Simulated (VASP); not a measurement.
# MoW3 (Im-3m) in VASP: single point with PBE

Aim: the single point of MoW3 with PBE.

Everything below comes from runs of VASP 6.6.1. Logs are shortened: lines on timing, memory, paths and dates and some standing lists are left out, and cuts for length are marked.

### 1 The cell of the first run

The structure is cubic, space group Im-3m (No. 229). Conventional cell: a = 5.259 Å, b = 5.259 Å, c = 5.259 Å, α = 90.00°, β = 90.00°, γ = 90.00°. Mo (site symmetry m-3m) has 6 W at 2.63 Å within 3.5 Å. Within 3.5 Å of W (site symmetry 4/mmm) lie 2 Mo at 2.63 Å and 4 W at 2.63 Å.

The cell was generated, and may not be a known phase.

### 2 Single point, PBE

INCAR reads:

```
SYSTEM = MoW3
  ALGO = Normal
  EDIFF = 1E-6
  ENCUT = 500
  GGA = PE
  GGA_COMPAT = .FALSE.
  ISIF = 2
  ISMEAR = 0
  LASPH = .TRUE.
  LCHARG = .FALSE.
  LREAL = .FALSE.
  LWAVE = .FALSE.
  NBANDS = 36
  NELM = 120
  PREC = Accurate
  SIGMA = 0.2
```

KPOINTS reads:

```
k-points
0
G
  5 5 5
  0 0 0
```

POSCAR reads:

```
MoW3
1.0
   -2.6293400775      2.6293400775      2.6293400775
    2.6293400775     -2.6293400775      2.6293400775
    2.6293400775      2.6293400775     -2.6293400775
Mo W
1 3
Direct
    0.0000000000      0.0000000000      0.0000000000
    0.0000000000      0.5000000000      0.5000000000
    0.5000000000      0.0000000000      0.5000000000
    0.5000000000      0.5000000000      0.0000000000
```

Potentials or basis: VASP PAW PBE potentials, release 64 (Mo_sv, W_sv).

Launch:

```console
cat potpaw_PBE.64/Mo_sv/POTCAR potpaw_PBE.64/W_sv/POTCAR > POTCAR
mpirun -np 1 vasp_std > vasp.out
```

OUTCAR:

```text
SYSTEM = MoW3
   EDIFF = 1E-6
   ENCUT = 500
   GGA = PE
   ISIF = 2
   ISMEAR = 0
   LASPH = .TRUE.
   LREAL = .FALSE.
   NELM = 120
   PREC = Accurate

 ion  position               nearest neighbor table
   1  0.000  0.000  0.000-   2 2.63   3 2.63   4 2.63   2 2.63   3 2.63   4 2.63
   2  0.000  0.500  0.500-   1 2.63   3 2.63   4 2.63   1 2.63   4 2.63   3 2.63
   3  0.500  0.000  0.500-   1 2.63   2 2.63   4 2.63   4 2.63   1 2.63   2 2.63
   4  0.500  0.500  0.000-   1 2.63   2 2.63   3 2.63   3 2.63   2 2.63   1 2.63

  LATTYP: Found a body centered cubic cell.
 ALAT       =     5.2586801550

  Lattice vectors:

 A1 = (  -2.6293400775,   2.6293400775,   2.6293400775)
 A2 = (   2.6293400775,  -2.6293400775,   2.6293400775)
 A3 = (   2.6293400775,   2.6293400775,  -2.6293400775)

Analysis of symmetry for initial positions (statically):
=====================================================================
 Subroutine PRICEL returns:
 Original cell was already a primitive cell.

 Routine SETGRP: Setting up the symmetry group for a
 body centered cubic supercell.

 Subroutine GETGRP returns: Found 48 space group operations
 (whereof 48 operations were pure point group operations)
 out of a pool of 48 trial point group operations.

The static configuration has the point symmetry O_h .

Analysis of symmetry for dynamics (positions and initial velocities):
=====================================================================
 Subroutine PRICEL returns:
 Original cell was already a primitive cell.

 Routine SETGRP: Setting up the symmetry group for a
 body centered cubic supercell.

 Subroutine GETGRP returns: Found 48 space group operations
 (whereof 48 operations were pure point group operations)
 out of a pool of 48 trial point group operations.

The dynamic configuration has the point symmetry O_h .

 Subroutine INISYM returns: Found 48 space group operations
 (whereof 48 operations are pure point group operations),
 and found     1 'primitive' translations

----------------------------------------------------------------------------------------

                                     Primitive cell

  volume of cell :      72.7110

  direct lattice vectors                    reciprocal lattice vectors
[... 73 lines left out ...]
   LASPH  =      T    aspherical Exc in radial PAW
   ENCUT  =  500.0 eV  36.75 Ry    6.06 a.u.   8.30  8.30  8.30*2*pi/ulx,y,z
   NELM   =    120;   NELMIN=  2; NELMDL= -5     # of ELM steps
   EDIFF  = 0.1E-05   stopping-criterion for ELM
   LREAL  =      F    real-space projection
   EDIFFG = 0.1E-04   stopping-criterion for IOM
   NSW    =      0    number of steps for IOM
   IBRION =     -1    ionic relax: 0-MD 1-quasi-New 2-CG
   NFREE  =      0    steps in history (QN), initial steepest desc. (CG)
   ISIF   =      2    stress and relaxation
   ISYM   =      2    0-nonsym 1-usesym 2-fastsym
   POTIM  = 0.5000    time-step for ionic-motion
   TEBEG  =    0.0;   TEEND  =   0.0 temperature during run
   PSTRESS=    0.0 pullay stress
   NELECT =      56.0000    total number of electrons
   NUPDOWN=      -1.0000    fix difference up-down
   EMIN   =  10.00;   EMAX   =-10.00  energy-range for DOS
   EFERMI =   0.00;   METHOD = LEGACY
   ISMEAR =     0;   SIGMA  =   0.20  broadening in eV -4-tet -1-fermi 0-gaus
   EFERMI_NEDOS =   21; number of points for ismear=-14 and -15
   IALGO  =     38    algorithm
   IMIX   =      4    mixing-type and parameters
     AMIX     =   0.40;   BMIX     =  1.00
     AMIX_MAG =   1.60;   BMIX_MAG =  1.00
  volume/ion in A,a.u.               =      18.18       122.67
  Fermi-wavevector in a.u.,A,eV,Ry     =   1.500620  2.835761 30.638423  2.251861
  Thomas-Fermi vector in A             =   2.612097
   LORBIT       =      0    0 simple, 1 ext, 2 COOP (PROOUT), +10 PAW based schemes
   GGA     = PE    functional components
   LHFCALC =     F    Hartree Fock is set to
   AEXX    =    0.0000 exact exchange contribution
   IVDW    =     0    specifies the selected vdW correction
   LEPSILON=     F    determine dielectric tensor
   LRPA    =     F    only Hartree local field effects (RPA)
 non-spin polarized calculation
 Gauss-broadening in eV      SIGMA  =   0.20
  energy-cutoff  :      500.00
  volume of cell :       72.71
 maximum number of plane-waves:      1865
 NGX is ok and might be reduce to    36

 number of electron      55.9999994 magnetization

 Free energy of the ion-electron system (eV)
  ---------------------------------------------------
  ext. energy  EPLUGINS =         0.00000000
  ---------------------------------------------------
  free energy    TOTEN  =       -44.29921592 eV

  energy without entropy =      -44.21270715  energy(sigma->0) =      -44.25596153

 E-fermi :   9.7652     XC(G=0): -12.6506

 val. band max:        9.7545004776   @ k =   0.2000   0.2000   0.2000
 cond. band min:       9.7969051239   @ k =   0.2000   0.2000   0.2000
 fundamental gap:      0.0424046463
 Fermi energy:         9.7651619618

 k-point     1 :       0.0000    0.0000    0.0000
  band No.  band energies     occupation
      1     -64.3750      2.00000
      2     -64.2274      2.00000
      3     -64.2274      2.00000
      4     -51.1722      2.00000
      5     -29.1384      2.00000
      6     -29.1384      2.00000
[... 379 lines left out ...]
     35      14.1193      0.00000
     36      14.1194      0.00000

------------------------ aborting loop because EDIFF is reached ----------------------------------------

  FORCE on cell =-STRESS in cart. coord.  units (eV):
  Direction    XX          YY          ZZ          XY          YZ          ZX
  --------------------------------------------------------------------------------------
  -------------------------------------------------------------------------------------
  Total        0.2063308      0.2063308      0.2063308      0.0000000     -0.0000000     -0.0000000
  in kB        4.5464711      4.5464711      4.5464711      0.0000000     -0.0000000     -0.0000000
  external PRESSURE =       4.5464711 kB  Pullay stress =       0.0000000 kB

 VOLUME and BASIS-vectors are now :
 -----------------------------------------------------------------------------
  energy-cutoff  :      500.00
  volume of cell :       72.71
      direct lattice vectors                 reciprocal lattice vectors
    -2.629340078  2.629340078  2.629340078     0.000000000  0.190161784  0.190161784
     2.629340078 -2.629340078  2.629340078     0.190161784  0.000000000  0.190161784
     2.629340078  2.629340078 -2.629340078     0.190161784  0.190161784  0.000000000

 POSITION                                       TOTAL-FORCE (eV/Angst)
 -----------------------------------------------------------------------------------
      0.00000      0.00000      0.00000         0.000000     -0.000000     -0.000000
      2.62934      0.00000      0.00000        -0.000000     -0.000000      0.000000
      0.00000      2.62934      0.00000        -0.000000      0.000000     -0.000000
      0.00000      0.00000      2.62934         0.000000      0.000000      0.000000
 -----------------------------------------------------------------------------------
    total drift:                                0.000000      0.000000     -0.000000

  FREE ENERGIE OF THE ION-ELECTRON SYSTEM (eV)
  ---------------------------------------------------
  free  energy   TOTEN  =       -44.2992159169 eV

  energy  without entropy=      -44.2127071458  energy(sigma->0) =      -44.25596153
```

OSZICAR:

```text
N       E                     dE             d eps       ncg     rms          rms(c)
DAV:   1     0.714066687403E+03    0.71407E+03   -0.31837E+04   720   0.171E+03
DAV:   2    -0.789636855790E+01   -0.72196E+03   -0.70621E+03   772   0.560E+02
DAV:   3    -0.451789769966E+02   -0.37283E+02   -0.35992E+02   900   0.120E+02
DAV:   4    -0.459403414422E+02   -0.76136E+00   -0.74531E+00   856   0.171E+01
DAV:   5    -0.459562062187E+02   -0.15865E-01   -0.15834E-01   876   0.234E+00    0.320E+01
DAV:   6    -0.445653715361E+02    0.13908E+01   -0.25434E+00   832   0.107E+01    0.127E+01
DAV:   7    -0.443078687281E+02    0.25750E+00   -0.10298E+00   816   0.627E+00    0.127E+00
DAV:   8    -0.443009148593E+02    0.69539E-02   -0.39316E-02   888   0.128E+00    0.396E-01
DAV:   9    -0.442993875077E+02    0.15274E-02   -0.15227E-02   944   0.535E-01    0.164E-01
DAV:  10    -0.442992173123E+02    0.17020E-03   -0.11999E-03   896   0.165E-01    0.766E-02
DAV:  11    -0.442992170640E+02    0.24826E-06   -0.10097E-04   868   0.593E-02    0.200E-02
DAV:  12    -0.442992182048E+02   -0.11408E-05   -0.83381E-06   860   0.174E-02    0.644E-03
DAV:  13    -0.442992160619E+02    0.21429E-05   -0.73630E-07   528   0.697E-03    0.135E-03
DAV:  14    -0.442992159169E+02    0.14498E-06   -0.15014E-07   504   0.247E-03
   1 F= -.44299216E+02 E0= -.44255962E+02  d E =-.865088E-01
```

stdout:

```text
POSCAR found type information on POSCAR MoW
 POSCAR found :  2 types and       4 ions
 scaLAPACK will be used
 LDA part: xc-table for (Slater+PW92), standard interpolation
 POSCAR, INCAR and KPOINTS ok, starting setup
 FFT: planning ... GRIDC
 FFT: planning ... GRID_SOFT
 FFT: planning ... GRID
 WAVECAR not read
 entering main loop
```

Wall time 38 s (1 thread of Intel Xeon (Emerald Rapids), shared host); peak memory 0.21 GiB.

What came out:

```
Free energy            : -44.2992 eV
Pressure               : 0.5 GPa
Band gap on the k mesh : zero (bands 28 and 29 overlap by 2.03 eV)
```

Caveat: spin-orbit coupling is left out, which moves the levels of the heavy elements.

The gap in the log of VASP goes by the Fermi energy; the results here count the filled bands.